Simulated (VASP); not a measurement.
Write the native input for VASP 6.6.1 that does the following.

- Task: relaxation of cell and atoms
- Functional: PBE
- Potentials or basis: VASP PAW PBE potentials, release 64 (Mn_pv, Hg)
- Cutoff: 600 eV
- k mesh: 10 × 10 × 10
- Occupations: gaussian, width 0.1 eV
- Spin: no spin polarisation
- Dipole correction: no
- Further INCAR settings: ALGO = Fast; EDIFF = 1e-07; IBRION = 2; EDIFFG = -0.01; NSW = 80; ISIF = 3

The structure of MnHg3 lies in POSCAR:

```
MnHg3
1.0
    4.4178500000      0.0000000000      0.0000000000
    0.0000000000      4.4178500000      0.0000000000
    0.0000000000      0.0000000000      4.4178500000
Mn Hg
1 3
Direct
    0.0000000000      0.0000000000      0.0000000000
    0.5000000000      0.0000000000      0.5000000000
    0.0000000000      0.5000000000      0.5000000000
    0.5000000000      0.5000000000      0.0000000000
```

One way to write it, as run:

INCAR

```
PREC = Accurate
ENCUT = 600
EDIFF = 1E-7
ISMEAR = 0
SIGMA = 0.1
LREAL = False
LASPH = True
NELM = 80
ALGO = Fast
ISIF = 3
LWAVE = False
LCHARG = False
GGA = PE
IBRION = 2
NSW = 80
EDIFFG = -0.01
```

KPOINTS

```
Automatic mesh
0
Gamma
  10 10 10
```

Potentials or basis: VASP PAW PBE potentials, release 64 (Mn_pv, Hg).

Launch:

```bash
$ cat potpaw_PBE.64/Mn_pv/POTCAR potpaw_PBE.64/Hg/POTCAR > POTCAR
$ mpirun -np 1 vasp_std > vasp.out
```

It gave:

```
Relaxed volume                        : 19.12 Å³/atom
Relaxed cell                          : a = 4.245 Å, b = 4.245 Å, c = 4.245 Å, α = 90.00°, β = 90.00°, γ = 90.00°
Space group after relaxing (to 0.1 Å) : Pm-3m (No. 221)
Energy gained by relaxing             : 65.2 meV/atom
Ionic steps                           : 4
Pressure after relaxing               : 0.1 GPa
Band gap on the k mesh                : zero (an odd number of electrons rules out a gap without spin polarisation)
```

Caveat: spin-orbit coupling is left out, which moves the levels of the heavy elements; the run has no spin polarisation.

It took 4.9 min on 1 thread of Intel(R) Xeon(R) Platinum 8488C (Sapphire Rapids), on a shared host, peak memory 0.32 GiB.
